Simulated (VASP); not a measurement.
Input of a VASP 6.6.1 run:

The input INCAR:

```
PREC = Accurate
ENCUT = 500
EDIFF = 1E-6
ISMEAR = -1
SIGMA = 0.05
LREAL = F
LASPH = T
NELM = 120
ALGO = Normal
ISIF = 2
LWAVE = F
LCHARG = F
GGA = PS
NBANDS = 12
GGA_COMPAT = F
```

Contents of KPOINTS:

```
Automatic mesh
0
Gamma
  8 8 8
```

POSCAR

```
In
1.0
   -1.8825252400      1.8825252400      1.8825252400
    1.8825252400     -1.8825252400      1.8825252400
    1.8825252400      1.8825252400     -1.8825252400
In
1
Direct
    0.0000000000      0.0000000000      0.0000000000
```

Potentials or basis: VASP PAW PBE potentials, release 64 (In_d).

Launch:

```sh
$ cat potpaw_PBE.64/In_d/POTCAR > POTCAR
$ mpirun -np 1 vasp_std > vasp.out
```

Predict the pressure.

-1.2 GPa.

Predict the band gap on the k mesh.

zero (an odd number of electrons rules out a gap without spin polarisation).

Caveat: the PAW data sets were made with another functional, which shifts forces and pressure a little; spin-orbit coupling is left out, which moves the levels of the heavy elements.

Timing: the PBEsol single point behind this took 4.9 s (wall time) on one MPI rank of Intel Xeon Platinum 8375C (Ice Lake). The host was shared with other jobs.
